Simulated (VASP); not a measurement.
# InPN: single point with PBE+D3(BJ)

InPN, a slab with vacuum:

```
P In N
1.0
     4.16761    0.00000    0.00000
    -2.08381    3.60926    0.00000
     0.00000    0.00000   22.75560
P In N
2 2 2
Direct
  0.00000 0.00000 0.17578
  0.33333 0.66667 0.33475
  0.33333 0.66667 0.21317
  0.66667 0.33333 0.36279
  0.66667 0.00000 0.51221
  0.66667 0.00000 0.56055
```

```yaml
Program: VASP 6.6.1
Task: single point
Functional: PBE
Dispersion: D3(BJ)
Potentials_or_basis: VASP PAW PBE potentials, release 64 (P, In_d, N)
Cutoff: 520 eV
k_mesh: 9 × 9 × 1
Occupations: gaussian, width 0.05 eV
Spin: no spin polarisation
Dipole_correction: yes
Further_INCAR_settings: ALGO = Normal; EDIFF = 1e-06; NBANDS = 32; NELMDL = -8
```

```yaml
Largest_force: 2.293 eV/Å
Band_gap_on_the_k_mesh: zero (filled and empty bands touch)
Dispersion_energy_per_atom: -0.156 eV
```

Forces on the atoms (eV/Å):
```
P   -0.003 -0.009  0.577
P   -0.007 -0.002 -0.011
In   0.002  0.004 -0.571
In  -0.012  0.007  0.009
N    0.035 -0.002 -2.293
N   -0.016  0.003  2.289
```

Levels at points of the mesh, in eV from the Fermi level:
| k point | band 20 | band 21 | band 22 | band 23 | band 24 | band 25 | band 26 | band 27 |
| --- | --- | --- | --- | --- | --- | --- | --- | --- |
| (0.00, 0.00, 0.00) | -1.88 | -1.88 | 0.00 | 0.02 | 0.02 | 1.06 | 1.08 | 1.30 |

It took 33 min on 1 thread of Oxide Virtual Turin-like Processor (shared host), peak memory 0.68 GiB.

Caveat: the standard files for N, O and F lose accuracy on very short bonds; spin-orbit coupling is left out, which moves the levels of the heavy elements.
